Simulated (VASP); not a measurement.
Here is a VASP 6.6.1 calculation.

File POSCAR:

```
IO
1.0
    0.0000000000      2.6774892960      2.6774892960
    2.6774892960      0.0000000000      2.6774892960
    2.6774892960      2.6774892960      0.0000000000
I O
1 1
Direct
    0.0000000000      0.0000000000      0.0000000000
    0.5000000000      0.5000000000      0.5000000000
```

File INCAR.step1:

```
SYSTEM = IO
PREC = Accurate
ENCUT = 660
ISMEAR = -1
SIGMA = 0.1
LREAL = .False.
LASPH = .True.
NELM = 120
NBANDS = 14
GGA = PE
ALGO = Normal
EDIFF = 1E-5
LWAVE = .True.
LCHARG = .False.
GGA_COMPAT = .False.
```

INCAR.step2

```
SYSTEM = IO
PREC = Accurate
ENCUT = 660
EDIFF = 1E-6
ISMEAR = -1
SIGMA = 0.1
LREAL = .False.
LASPH = .True.
NELM = 120
ALGO = Normal
ISIF = 2
LWAVE = .False.
LCHARG = .True.
METAGGA = R2SCAN
LMIXTAU = .True.
LELF = .True.
LVHAR = .True.
NBANDS = 14
ISTART = 1
GGA_COMPAT = .False.
```

The input KPOINTS:

```
regular mesh
0
Gamma
  11 11 11
  0 0 0
```

Potentials or basis: VASP PAW PBE potentials, release 64 (I, O).

Launch:

```sh
$ cat potpaw_PBE.64/I/POTCAR potpaw_PBE.64/O/POTCAR > POTCAR
$ cp INCAR.step1 INCAR
$ mpirun -np 1 vasp_std > vasp.out
$ cp INCAR.step2 INCAR
$ mpirun -np 1 vasp_std > vasp.out
```

Q: Predict the band gap on the k mesh.

A: Zero (an odd number of electrons rules out a gap without spin polarisation).

Q: Predict the pressure.

A: -2.1 GPa.

Caveat: the PAW data sets were made with another functional, which shifts forces and pressure a little; spin-orbit coupling is left out, which moves the levels of the heavy elements; an odd number of electrons without spin polarisation forces a metal; a magnetic or distorted state may lie lower.

Run time: the r2SCAN single point behind this (2 atoms in its input) took 2.6 min of wall time on one MPI rank of Intel Xeon 8481C. The host was shared with other jobs.
